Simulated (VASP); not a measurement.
Input of a VASP 6.6.1 run:

Contents of INCAR:

```
PREC     = Accurate       # precision mode
ENCUT    = 520            # plane-wave cutoff, eV
EDIFF    = 1E-6           # SCF threshold, eV
ISMEAR   = 1              # smearing method
SIGMA    = 0.1            # smearing width, eV
LREAL    = False          # projectors in reciprocal space
LASPH    = True           # aspherical terms in the spheres
NELM     = 80             # most SCF steps
ALGO     = Fast           # electronic algorithm
ISIF     = 2              # what is computed and relaxed
LWAVE    = False          # write WAVECAR
LCHARG   = False          # write CHGCAR
GGA      = RP             # functional
NBANDS   = 17             # bands
```

File KPOINTS:

```
regular mesh
0
Gamma
  14 14 14
```

File POSCAR:

```
Be3Cd
1.0
    3.5882009411      0.0000000000      0.0000000000
    0.0000000000      3.5882009411      0.0000000000
    0.0000000000      0.0000000000      3.5882009411
Be Cd
3 1
Direct
    0.0000000000      0.5000000000      0.5000000000
    0.5000000000      0.0000000000      0.5000000000
    0.5000000000      0.5000000000      0.0000000000
    0.0000000000      0.0000000000      0.0000000000
```

Potentials or basis: VASP PAW PBE potentials, release 64 (Be, Cd).

Command:

```sh
$ cat potpaw_PBE.64/Be/POTCAR potpaw_PBE.64/Cd/POTCAR > POTCAR
$ mpirun -np 1 vasp_std > vasp.out
```

Q: Predict the pressure.

A: 3.0 GPa.

Q: Predict the band gap on the k mesh.

A: Zero (bands 9 and 10 overlap by 2.45 eV).

Caveat: the PAW data sets were made with another functional, which shifts forces and pressure a little.

The RPBE single point behind this (4 atoms in its input) took 82 s of wall time on one MPI rank of AMD EPYC 7R13 (Zen 3). The host was shared with other jobs, which can slow a run.
